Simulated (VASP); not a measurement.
# CuO (P1) in VASP: settings compared, part 2 of 2

VASP 6.6.1.

### Step 5. Relaxation of cell and atoms, PBE+U

This run uses another cell than the first one, of 9.48 Å³/atom.

INCAR reads:

```
  ALGO = All
  EDIFF = 1E-7
  EDIFFG = -0.01
  ENCUT = 800
  GGA = PE
  GGA_COMPAT = False
  IBRION = 2
  ISEARCH = 1
  ISIF = 3
  ISMEAR = -1
  KPAR = 4
  LASPH = True
  LCHARG = False
  LDAU = True
  LDAUJ = 0 0
  LDAUL = 2 -1
  LDAUPRINT = 1
  LDAUTYPE = 2
  LDAUU = 4.5 0
  LMAXMIX = 4
  LREAL = False
  LWAVE = False
  NELM = 300
  NELMIN = 4
  NSW = 60
  PREC = Accurate
  SIGMA = 0.05
```

KPOINTS reads:

```
k-points
0
Gamma
  11 11 11
```

POSCAR reads:

```
CuO
1.0
    0.0000000000      2.1165600000      2.1165600000
    2.1165600000      0.0000000000      2.1165600000
    2.1165600000      2.1165600000      0.0000000000
Cu O
1 1
Direct
    0.0294977200      0.0281008700      0.9080259900
    0.4705022800      0.4718991300      0.5919740100
```

Potentials or basis: VASP PAW PBE potentials, release 64 (Cu, O).

Command:

```console
$ cat potpaw_PBE.64/Cu/POTCAR potpaw_PBE.64/O/POTCAR > POTCAR
$ mpirun -np 4 vasp_std > vasp.out
```

OUTCAR:

```text
EDIFF = 1E-7
   EDIFFG = -0.01
   ENCUT = 800
   GGA = PE
   IBRION = 2
   ISIF = 3
   ISMEAR = -1
   LASPH = True
   LREAL = False
   NELM = 300
   NELMIN = 4
   NSW = 60
   PREC = Accurate

 ion  position               nearest neighbor table
   1  0.029  0.028  0.908-   2 1.88   2 1.89   2 1.91
   2  0.471  0.472  0.592-   1 1.88   1 1.89   1 1.91

  LATTYP: Found a face centered cubic cell.
 ALAT       =     4.2331200000

  Lattice vectors:

 A1 = (   0.0000000000,   2.1165600000,   2.1165600000)
 A2 = (   2.1165600000,   0.0000000000,   2.1165600000)
 A3 = (   2.1165600000,   2.1165600000,   0.0000000000)

Analysis of symmetry for initial positions (statically):
=====================================================================
 Subroutine PRICEL returns:
[... 412 lines left out ...]
      4       2.5027      2.00000
      5       3.0502      2.00000
      6       3.1443      2.00000
      7       3.6497      2.00000
      8       3.6654      2.00000
      9       3.7850      2.00000
     10       7.8481      0.00000
     11      24.2968      0.00000
     12      24.4273      0.00000
[... 331 lines left out ...]
 k-point    24 :       0.0909    0.0000    0.0909
  band No.  band energies     occupation
      1     -13.3860      2.00000
      2       1.9797      2.00000
      3       2.2179      2.00000
      4       2.3629      2.00000
      5       2.4478      2.00000
      6       3.0943      2.00000
      7       3.7767      2.00000
      8       3.9084      2.00000
      9       4.2517      2.00000
     10       8.6809      0.00000
     11      22.1256      0.00000
     12      23.5713      0.00000

 [... further k-points ...]

------------------------ aborting loop because EDIFF is reached ----------------------------------------

  FORCE on cell =-STRESS in cart. coord.  units (eV):
  Direction    XX          YY          ZZ          XY          YZ          ZX
  --------------------------------------------------------------------------------------
  -------------------------------------------------------------------------------------
  Total        0.0199927     -0.0165362     -0.0199411     -0.0037264     -0.0130491     -0.0098514
  in kB        1.7059611     -1.4110176     -1.7015508     -0.3179680     -1.1134706     -0.8406137
  external PRESSURE =      -0.4688691 kB  Pullay stress =       0.0000000 kB
[... 17 lines left out ...]
  FREE ENERGIE OF THE ION-ELECTRON SYSTEM (eV)
  ---------------------------------------------------
  free  energy   TOTEN  =        -8.0115049980 eV

  energy  without entropy=       -7.9994057588  energy(sigma->0) =       -8.00545538

 reached required accuracy - stopping structural energy minimisation
```

OSZICAR:

```text
N       E                     dE             d eps       ncg     rms           ort
DAV:   1     0.134146572624E+03    0.13415E+03   -0.11849E+04  7992   0.340E+03
DAV:   2     0.245404344538E+01   -0.13169E+03   -0.12122E+03  7992   0.412E+02
DAV:   3    -0.939705630473E+01   -0.11851E+02   -0.11108E+02  7992   0.134E+02
[... 368 lines left out ...]
CGA:   6    -0.801150344113E+01   -0.55268E-05   -0.55353E-05  7992   0.533E-05  -0.138E-06
CGA:   7    -0.801150424593E+01   -0.80480E-06   -0.80922E-06  7992   0.205E-05   0.419E-07
CGA:   8    -0.801150480991E+01   -0.56397E-06   -0.56651E-06  7992   0.476E-06  -0.103E-06
CGA:   9    -0.801150496965E+01   -0.15974E-06   -0.15893E-06  7992   0.891E-07   0.147E-07
CGA:  10    -0.801150499796E+01   -0.28314E-07   -0.28837E-07  7992   0.540E-07   0.402E-09
  23 F= -.80115050E+01 E0= -.80054554E+01  d E =-.774434E-04
```

CONTCAR:

```text
CuO
   1.00000000000000
     0.0029042810272454    2.0913281863537052    2.0924473804579669
     2.1522437498738936    0.0036562811877990    2.0917154079551286
     2.1499659688675909    2.0895946976535211    0.0021623213447491
  Cu              O
     1     1
Direct
     0.9999332333013927    0.9999535172409260    0.0000829984559193
     0.5000667666986072    0.5000464827590742    0.4999170015440808

  0.00000000E+00  0.00000000E+00  0.00000000E+00
  0.00000000E+00  0.00000000E+00  0.00000000E+00
```

It took 14 min on 4 MPI ranks of AMD EPYC 9R45 (Zen 5), shared host; peak memory 0.69 GiB.

What came out:

```
Free energy                           : -8.0115 eV
Relaxed volume                        : 9.39 Å³/atom
Relaxed cell                          : a = 2.958 Å, b = 3.001 Å, c = 2.998 Å, α = 58.96°, β = 60.40°, γ = 60.36°
Space group after relaxing (to 0.1 Å) : Fm-3m (No. 225)
Energy gained by relaxing             : 203.7 meV/atom
Ionic steps                           : 23
Pressure after relaxing               : 0.0 GPa
Band gap on the k mesh                : zero (an odd number of electrons rules out a gap without spin polarisation)
```

Forces in eV/Å, atoms in the order of the input:
```
Cu  -0.001  0.000  0.002
O    0.001  0.000 -0.002
```

Step by step:
| step | energy change (eV) | largest force (eV/Å) | pressure (GPa) | volume (Å³) |
| --- | --- | --- | --- | --- |
| 1 | 0.0000 | 0.9570 | 14.13 | 18.96 |
| 2 | -0.0962 | 0.6011 | -9.25 | 21.35 |
| 3 | -0.1084 | 0.6904 | -4.39 | 20.68 |
| 4 | -0.1841 | 0.8609 | -6.03 | 20.42 |
| 5 | -0.3604 | 0.2790 | -7.02 | 19.66 |
| 6 | -0.0076 | 1.3915 | 16.17 | 18.14 |
| 7 | -0.3732 | 0.0573 | -5.28 | 19.38 |
| 8 | -0.3638 | 0.2702 | 10.72 | 17.79 |
| 9 | -0.3913 | 0.0797 | 1.15 | 18.64 |
| 10 | -0.4027 | 0.0494 | 0.52 | 18.72 |
| 11 | -0.4067 | 0.0245 | -0.28 | 18.81 |
| 12 | -0.4069 | 0.0245 | -0.12 | 18.79 |
| 13 | -0.4069 | 0.0244 | -0.15 | 18.79 |
| 14 | -0.4070 | 0.0062 | 0.19 | 18.75 |
| 15 | -0.4070 | 0.0050 | 0.17 | 18.76 |
| 16 | -0.4071 | 0.0142 | -0.10 | 18.78 |
| 17 | -0.4072 | 0.0195 | -0.24 | 18.80 |
| 18 | -0.4072 | 0.0186 | -0.18 | 18.79 |
| 19 | -0.4073 | 0.0128 | 0.02 | 18.77 |
| 20 | -0.4073 | 0.0033 | 0.43 | 18.73 |
| 21 | -0.4074 | 0.0087 | 0.13 | 18.75 |
| 22 | -0.4074 | 0.0025 | 0.02 | 18.77 |
| 23 | -0.4074 | 0.0025 | -0.05 | 18.78 |

Final structure:
```yaml
crystal:
  lattice:
    - [0.00290, 2.09133, 2.09245]
    - [2.15224, 0.00366, 2.09172]
    - [2.14997, 2.08959, 0.00216]
  atoms:
    - { symbol: Cu, position: [0.99993, 0.99995, 0.00008] }
    - { symbol: O, position: [0.50007, 0.50005, 0.49992] }
```

Levels at points of the mesh, in eV from the Fermi level:
| k point | band 5 | band 6 | band 7 | band 8 | band 9 | band 10 | band 11 | band 12 |
| --- | --- | --- | --- | --- | --- | --- | --- | --- |
| (0.00, 0.00, 0.00) | -2.60 | -2.51 | -2.00 | -1.99 | -1.87 | 2.20 | 18.64 | 18.77 |

Eigenvalues of the final occupation matrices:
```
    site  spin  trace               eigenvalues
site 1 d     1   4.65  0.86 0.89 0.97 0.97 0.97
site 1 d     2   4.65  0.86 0.89 0.97 0.97 0.97
```

Caveat: an odd number of electrons without spin polarisation forces a metal; a magnetic or distorted state may lie lower; U without spin polarisation on a metal has little footing.

### Step 6. The runs side by side

| task | level | U | cell | cutoff (eV) | second try | gap on the mesh (eV) | pressure (GPa) | largest force (eV/Å) |
| --- | --- | --- | --- | --- | --- | --- | --- | --- |
| single point | BLYP | - | a = 2.973 Å, angles 60.0°, 2 atoms | 520 | - | none | 32.5 | 1.27 |
| single point | PBEsol | - | a = 2.993 Å, angles 60.0°, 2 atoms | 520 | - | none | 9.8 | 0.86 |
| single point | BLYP | - | a = 2.993 Å, angles 60.0°, 2 atoms | 520 | - | none | 27.2 | 1.11 |
| relaxation of cell and atoms | PBE+U | Cu d U = 4.5 eV | relaxed from a = 2.993 Å, angles 60.0°, 2 atoms | 800 | not_converged | none | 0.0 | - |

Alike in all rows: potentials or basis VASP PAW PBE potentials, release 64 (Cu, O); no spin polarisation; k mesh 11 × 11 × 11; smearing fermi-dirac 0.05 eV.

Caveats: an odd number of electrons without spin polarisation forces a metal; a magnetic or distorted state may lie lower; the cell stands under pressure (at least some runs); the PAW data sets were made with another functional, which shifts forces and pressure a little (at least some runs); semilocal functionals often make such compounds metallic where correlation or magnetic order opens a gap, which also shifts bond lengths (at least some runs); U without spin polarisation on a metal has little footing (at least some runs).

Absolute energies hang on the potentials; compare differences alone.
